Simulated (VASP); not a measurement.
Runs of VASP 6.6.1 on Eu. The structure is that of space group Fm-3m (No. 225), or close to it. The cells are those of the table. This isn't the form of Eu at room conditions, which is bcc.

| spin | cell | k mesh | cutoff (eV) | gap on the mesh (eV) | pressure (GPa) | moment (μB) |
| --- | --- | --- | --- | --- | --- | --- |
| collinear, ferromagnetic start | a = 4.107 Å, angles 60.0°, 1 atom | 6 × 6 × 6 | 600 | none | (a) | 7.44 |
| collinear, ferromagnetic start | a = 3.950 Å, angles 60.0°, 1 atom | 6 × 6 × 6 | 600 | none | -0.7 | 7.45 |
| collinear, ferromagnetic start | a = 3.910 Å, angles 60.0°, 1 atom | 6 × 6 × 6 | 600 | none | -0.2 | 7.44 |
| collinear, ferromagnetic start | a = 4.091 Å, angles 60.0°, 1 atom | 6 × 6 × 6 | 600 | none | -1.8 | 7.44 |
| non-collinear, typed start, SOC | a = 3.905 Å, angles 60.0°, 1 atom | 14 × 14 × 14 | 520 | - | -0.7 | 7.44 |

Alike in all rows: task single point; level PBE; potentials or basis VASP PAW PBE potentials, release 64 (Eu); smearing gaussian 0.05 eV.

Task: Estimate the missing entries.

Result: (a) -1.9.

Caveats: semilocal functionals describe open f shells poorly, which spoils levels, moments and volumes; spin-orbit coupling is left out, which moves the levels of the heavy elements (at least some runs).

A k mesh can miss the band edges, and rows without SOC leave out spin-orbit coupling on Eu.

A gap of «none» marks levels without a gap at the run's occupations.

Wall times: PBE single point (4 runs), 93 s to 3.4 min each; PBE single point with spin-orbit coupling, 52 min. They ran on one MPI rank of Intel Xeon 8259CL. Launch command of the longest: `mpirun -np 1 vasp_ncl > vasp.out`. The times give a sense of scale, and aren't a controlled comparison. The hosts were shared, so the times are rough.
